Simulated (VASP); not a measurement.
# Al (Fm-3m) in VASP: relaxation of cell and atoms with r2SCAN

Aim: the relaxation of cell and atoms of Al with r2SCAN.

Everything below comes from runs of VASP 6.6.1. Logs are shortened: lines on timing, memory, paths and dates and some standing lists are left out, and cuts for length are marked.

## Step 1: The cell of the first run

Symmetry: Fm-3m, No. 225, cubic system. Conventional cell: a = 4.050 Å, b = 4.050 Å, c = 4.050 Å, α = 90.00°, β = 90.00°, γ = 90.00°. Within 3.8 Å of Al (site symmetry m-3m) lie 12 Al at 2.86 Å.

## Step 2: Relaxation of cell and atoms, r2SCAN

POSCAR reads:

```
Al
1.0
    2.0248050000      2.0248050000      0.0000000000
   -2.0248050000      2.0248050000      0.0000000000
    0.0000000000      2.0248050000      2.0248050000
Al
1
Direct
    0.0000000000      0.0000000000      0.0000000000
```

INCAR.step1 reads:

```
ALGO = Normal ; EDIFF = 1E-5
EDIFFG = -0.005 ; ENCUT = 550
GGA = PE ; GGA_COMPAT = False
IBRION = 2 ; ISIF = 3
ISMEAR = -1 ; LASPH = True
LCHARG = False ; LREAL = False
LWAVE = True ; NELM = 120
NELMIN = 4 ; NSW = 100
PREC = Accurate ; SIGMA = 0.1
```

INCAR.step2 reads:

```
ALGO = Normal ; EDIFF = 1E-7
EDIFFG = -0.002 ; ENCUT = 550
GGA_COMPAT = False ; IBRION = 2
ISIF = 3 ; ISMEAR = -1
ISTART = 1 ; LASPH = True
LCHARG = False ; LMIXTAU = True
LREAL = False ; LWAVE = False
METAGGA = R2SCAN ; NELM = 120
NELMIN = 4 ; NSW = 100
PREC = Accurate ; SIGMA = 0.1
```

KPOINTS reads:

```
k-points
0
Gamma
  14 14 14
```

Potentials or basis: VASP PAW PBE potentials, release 64 (Al).

Command:

```bash
$ cat potpaw_PBE.64/Al/POTCAR > POTCAR
$ cp INCAR.step1 INCAR
$ mpirun -np 1 vasp_std > vasp.out
$ cp INCAR.step2 INCAR
$ mpirun -np 1 vasp_std > vasp.out
```

OUTCAR:

```text
EDIFF = 1E-7
   EDIFFG = -0.002
   ENCUT = 550
   IBRION = 2
   ISIF = 3
   ISMEAR = -1
   ISTART = 1
   LASPH = True
   LREAL = False
   METAGGA = R2SCAN
   NELM = 120
   NELMIN = 4
   NSW = 100
   PREC = Accurate

 ion  position               nearest neighbor table
   1  0.000  0.000  0.000-

  LATTYP: Found a face centered cubic cell.
 ALAT       =     4.0496100000

  Lattice vectors:

 A1 = (   0.0000000000,   2.0248050000,   2.0248050000)
 A2 = (   2.0248050000,   0.0000000000,   2.0248050000)
 A3 = (   2.0248050000,   2.0248050000,   0.0000000000)

Analysis of symmetry for initial positions (statically):
=====================================================================
 Subroutine PRICEL returns:
 Original cell was already a primitive cell.

 Routine SETGRP: Setting up the symmetry group for a
 face centered cubic supercell.

 Subroutine GETGRP returns: Found 48 space group operations
 (whereof 48 operations were pure point group operations)
 out of a pool of 48 trial point group operations.

The static configuration has the point symmetry O_h .

Analysis of symmetry for dynamics (positions and initial velocities):
=====================================================================
 Subroutine PRICEL returns:
 Original cell was already a primitive cell.

 Routine SETGRP: Setting up the symmetry group for a
 face centered cubic supercell.

 Subroutine GETGRP returns: Found 48 space group operations
 (whereof 48 operations were pure point group operations)
 out of a pool of 48 trial point group operations.

The dynamic configuration has the point symmetry O_h .

 Subroutine INISYM returns: Found 48 space group operations
 (whereof 48 operations are pure point group operations),
 and found     1 'primitive' translations

----------------------------------------------------------------------------------------

                                     Primitive cell

  volume of cell :      16.6027

  direct lattice vectors                    reciprocal lattice vectors
     2.024805000  2.024805000  0.000000000     0.246937359  0.246937359 -0.246937359
    -2.024805000  2.024805000  0.000000000    -0.246937359  0.246937359 -0.246937359
     0.000000000  2.024805000  2.024805000     0.000000000  0.000000000  0.493874719

  length of vectors
     2.863506692  2.863506692  2.863506692     0.427708053  0.427708053  0.493874719

  position of ions in fractional coordinates (direct lattice)
     0.000000000  0.000000000  0.000000000

  ion indices of the primitive-cell ions
   primitive index   ion index
                 1           1

----------------------------------------------------------------------------------------

 KPOINTS: k-points

Automatic generation of k-mesh.
 Grid dimensions read from file:
 generate k-points for:   14   14   14

 Generating k-lattice:

  Cartesian coordinates                     Fractional coordinates (reciprocal lattice)
     0.017638383  0.017638383 -0.017638383     0.071428571  0.000000000  0.000000000
    -0.017638383  0.017638383 -0.017638383     0.000000000  0.071428571  0.000000000
     0.000000000  0.000000000  0.035276766     0.000000000  0.000000000  0.071428571

  Length of vectors
     0.030550575  0.030550575  0.035276766

  Shift w.r.t. Gamma in fractional coordinates (k-lattice)
     0.000000000  0.000000000  0.000000000

 Subroutine IBZKPT returns following result:
 ===========================================

 Found    104 irreducible k-points:

 Following reciprocal coordinates:
            Coordinates               Weight
  0.000000  0.000000  0.000000      1.000000
  0.071429  0.000000  0.000000      8.000000
  0.142857  0.000000  0.000000      8.000000
  0.214286  0.000000  0.000000      8.000000
  0.285714  0.000000  0.000000      8.000000
  0.357143  0.000000  0.000000      8.000000
[... 16 lines left out ...]
  0.214286  0.142857  0.000000     24.000000
  0.285714  0.142857  0.000000     24.000000
 [... further k-points ...]
   k-points           NKPTS =    104   k-points in BZ     NKDIM =    104   number of bands    NBANDS=      5
   number of dos      NEDOS =    301   number of ions     NIONS =      1
   total plane-waves  NPLWV =  13824
   dimension x,y,z NGX =    24 NGY =   24 NGZ =   24
   dimension x,y,z NGXF=    48 NGYF=   48 NGZF=   48
   ions per type =               1
   NGX,Y,Z   is equivalent  to a cutoff of  13.93, 13.93, 13.93 a.u.
   NGXF,Y,Z  is equivalent  to a cutoff of  27.87, 27.87, 27.87 a.u.
 SYSTEM =  unknown system
   PREC   = accura    normal or accurate (medium, high low for compatibility)
   ISTART =      1    job   : 0-new  1-cont  2-samecut
   ICHARG =      0    charge: 1-file 2-atom 10-const
   ISPIN  =      1    spin polarized calculation?
   LNONCOLLINEAR =      F non collinear calculations
   LSORBIT =      F    spin-orbit coupling
   LASPH  =      T    aspherical Exc in radial PAW
   ENCUT  =  550.0 eV  40.42 Ry    6.36 a.u.   5.48  5.48  5.48*2*pi/ulx,y,z
   NELM   =    120;   NELMIN=  4; NELMDL=  0     # of ELM steps
   EDIFF  = 0.1E-06   stopping-criterion for ELM
   LREAL  =      F    real-space projection
   EDIFFG = -.2E-02   stopping-criterion for IOM
   NSW    =    100    number of steps for IOM
   IBRION =      2    ionic relax: 0-MD 1-quasi-New 2-CG
   NFREE  =      1    steps in history (QN), initial steepest desc. (CG)
   ISIF   =      3    stress and relaxation
   ISYM   =      2    0-nonsym 1-usesym 2-fastsym
   POTIM  = 0.5000    time-step for ionic-motion
   TEBEG  =    0.0;   TEEND  =   0.0 temperature during run
   PSTRESS=    0.0 pullay stress
   NELECT =       3.0000    total number of electrons
   NUPDOWN=      -1.0000    fix difference up-down
   EMIN   =  10.00;   EMAX   =-10.00  energy-range for DOS
   EFERMI =   0.00;   METHOD = LEGACY
   ISMEAR =    -1;   SIGMA  =   0.10  broadening in eV -4-tet -1-fermi 0-gaus
   EFERMI_NEDOS =   21; number of points for ismear=-14 and -15
   IALGO  =     38    algorithm
   IMIX   =      4    mixing-type and parameters
     AMIX     =   0.40;   BMIX     =  1.00
     AMIX_MAG =   1.60;   BMIX_MAG =  1.00
  volume/ion in A,a.u.               =      16.60       112.04
  Fermi-wavevector in a.u.,A,eV,Ry     =   0.925526  1.748991 11.654733  0.856599
  Thomas-Fermi vector in A             =   2.051390
   LORBIT       =      0    0 simple, 1 ext, 2 COOP (PROOUT), +10 PAW based schemes
   METAGGA = R2SCAN    functional components
   LHFCALC =     F    Hartree Fock is set to
   AEXX    =    0.0000 exact exchange contribution
   IVDW    =     0    specifies the selected vdW correction
   LEPSILON=     F    determine dielectric tensor
   LRPA    =     F    only Hartree local field effects (RPA)
 conjugate gradient relaxation of ions
 non-spin polarized calculation
  energy-cutoff  :      550.00
  volume of cell :       16.60
 maximum number of plane-waves:       531
 NGX is ok and might be reduce to    24

--------------------------------------- Ionic step        1  -------------------------------------------

 number of electron       3.0000000 magnetization

 Free energy of the ion-electron system (eV)
  ---------------------------------------------------
  ext. energy  EPLUGINS =         0.00000000
  ---------------------------------------------------
  free energy    TOTEN  =        -6.72964873 eV

  energy without entropy =       -6.71573975  energy(sigma->0) =       -6.72269424

------------------------ aborting loop because EDIFF is reached ----------------------------------------

  FORCE on cell =-STRESS in cart. coord.  units (eV):
  Direction    XX          YY          ZZ          XY          YZ          ZX
  --------------------------------------------------------------------------------------
  -------------------------------------------------------------------------------------
  Total       -0.4116760     -0.4116760     -0.4116760     -0.0000000     -0.0000000      0.0000000
  in kB      -39.7270673    -39.7270673    -39.7270673     -0.0000000     -0.0000000      0.0000000
  external PRESSURE =     -39.7270673 kB  Pullay stress =       0.0000000 kB
[... 86 lines left out ...]
  FREE ENERGIE OF THE ION-ELECTRON SYSTEM (eV)
  ---------------------------------------------------
  free  energy   TOTEN  =        -6.7398130856 eV

  energy  without entropy=       -6.7273244312  energy(sigma->0) =       -6.73356876

[... ionic steps 4 to 15 ...]

--------------------------------------- Ionic step       16  -------------------------------------------

 number of electron       3.0000000 magnetization

------------------------ aborting loop because EDIFF is reached ----------------------------------------

  FORCE on cell =-STRESS in cart. coord.  units (eV):
  Direction    XX          YY          ZZ          XY          YZ          ZX
  --------------------------------------------------------------------------------------
  -------------------------------------------------------------------------------------
  Total       -0.0021708     -0.0021708     -0.0021708     -0.0000000      0.0000000      0.0000000
  in kB       -0.2196728     -0.2196728     -0.2196728     -0.0000000      0.0000000      0.0000000
  external PRESSURE =      -0.2196728 kB  Pullay stress =       0.0000000 kB
[... 55 lines left out ...]
  energy  without entropy=       -6.7273187579  energy(sigma->0) =       -6.73356594

--------------------------------------- Ionic step       18  -------------------------------------------

 number of electron       3.0000000 magnetization

 Free energy of the ion-electron system (eV)
  ---------------------------------------------------
  ext. energy  EPLUGINS =         0.00000000
  ---------------------------------------------------
  free energy    TOTEN  =        -6.73981259 eV

  energy without entropy =       -6.72731239  energy(sigma->0) =       -6.73356249

 E-fermi :   8.4378     XC(G=0): -11.0617

 val. band max:        8.3337915580   @ k =   0.4286   0.4286   0.2143
 cond. band min:       8.4469849011   @ k =   0.5000   0.2857   0.0000
 fundamental gap:      0.1131933431
 Fermi energy:         8.4377527501

 k-point     1 :       0.0000    0.0000    0.0000
  band No.  band energies     occupation
      1      -3.6803      2.00000
      2      22.0142      0.00000
      3      22.0142      0.00000
      4      22.0142      0.00000
      5      24.2568      0.00000

 k-point     2 :       0.0714    0.0000    0.0000
  band No.  band energies     occupation
      1      -3.5288      2.00000
      2      19.8228      0.00000
      3      21.6316      0.00000
      4      21.6316      0.00000
      5      24.7349      0.00000
[... 169 lines left out ...]
 k-point    24 :       0.2857    0.1429    0.0000
  band No.  band energies     occupation
      1       0.1046      2.00000
      2       9.4483      0.00008
      3      14.9576      0.00000
      4      20.3377      0.00000
      5      22.4673      0.00000

 [... further k-points ...]

------------------------ aborting loop because EDIFF is reached ----------------------------------------

  FORCE on cell =-STRESS in cart. coord.  units (eV):
  Direction    XX          YY          ZZ          XY          YZ          ZX
  --------------------------------------------------------------------------------------
  -------------------------------------------------------------------------------------
  Total        0.0008069      0.0008069      0.0008069      0.0000000      0.0000000      0.0000000
  in kB        0.0816697      0.0816697      0.0816697      0.0000000      0.0000000      0.0000000
  external PRESSURE =       0.0816697 kB  Pullay stress =       0.0000000 kB
[... 16 lines left out ...]
  FREE ENERGIE OF THE ION-ELECTRON SYSTEM (eV)
  ---------------------------------------------------
  free  energy   TOTEN  =        -6.7398125933 eV

  energy  without entropy=       -6.7273123855  energy(sigma->0) =       -6.73356249

 reached required accuracy - stopping structural energy minimisation
```

It took 5.3 min on 1 thread of Intel Xeon (Emerald Rapids), shared host; peak memory 0.14 GiB.

Results:

```
Free energy                           : -6.7398 eV
Relaxed volume                        : 15.83 Å³/atom
Relaxed cell                          : a = 2.818 Å, b = 2.818 Å, c = 2.818 Å, α = 60.00°, β = 60.00°, γ = 90.00°
Space group after relaxing (to 0.1 Å) : Fm-3m (No. 225)
Energy gained by relaxing             : 10.2 meV/atom
Ionic steps                           : 18
Pressure after relaxing               : 0.0 GPa
Band gap on the k mesh                : zero (an odd number of electrons rules out a gap without spin polarisation)
```

Step by step:
| step | energy change (eV) | largest force (eV/Å) | pressure (GPa) | volume (Å³) |
| --- | --- | --- | --- | --- |
| 1 | 0.0000 | 0.0000 | -3.97 | 16.60 |
| 2 | -0.0095 | 0.0000 | 1.20 | 15.63 |
| 3 | -0.0102 | 0.0000 | 0.04 | 15.82 |
| 4 | -0.0102 | 0.0000 | -0.05 | 15.84 |
| 5 | -0.0102 | 0.0000 | -0.05 | 15.84 |
| 6 | -0.0102 | 0.0000 | -0.05 | 15.84 |
| 7 | -0.0102 | 0.0000 | -0.05 | 15.84 |
| 8 | -0.0102 | 0.0000 | -0.05 | 15.84 |
| 9 | -0.0102 | 0.0000 | -0.05 | 15.84 |
| 10 | -0.0102 | 0.0000 | -0.05 | 15.84 |
| 11 | -0.0102 | 0.0000 | -0.05 | 15.84 |
| 12 | -0.0102 | 0.0000 | -0.05 | 15.84 |
| 13 | -0.0102 | 0.0000 | -0.05 | 15.84 |
| 14 | -0.0102 | 0.0000 | -0.04 | 15.84 |
| 15 | -0.0102 | 0.0000 | -0.04 | 15.84 |
| 16 | -0.0102 | 0.0000 | -0.02 | 15.83 |
| 17 | -0.0102 | 0.0000 | 0.02 | 15.83 |
| 18 | -0.0102 | 0.0000 | 0.01 | 15.83 |

Final structure:
```yaml
crystal:
  lattice:
    - [1.99288, 1.99288, 0.00000]
    - [-1.99288, 1.99288, 0.00000]
    - [0.00000, 1.99288, 1.99288]
  atoms:
    - { symbol: Al, position: [0.00000, 0.00000, 0.00000] }
```

Caveat: the PAW data sets were made with another functional, which shifts forces and pressure a little.

The gap in the log of VASP goes by the Fermi energy; the results here count the filled bands.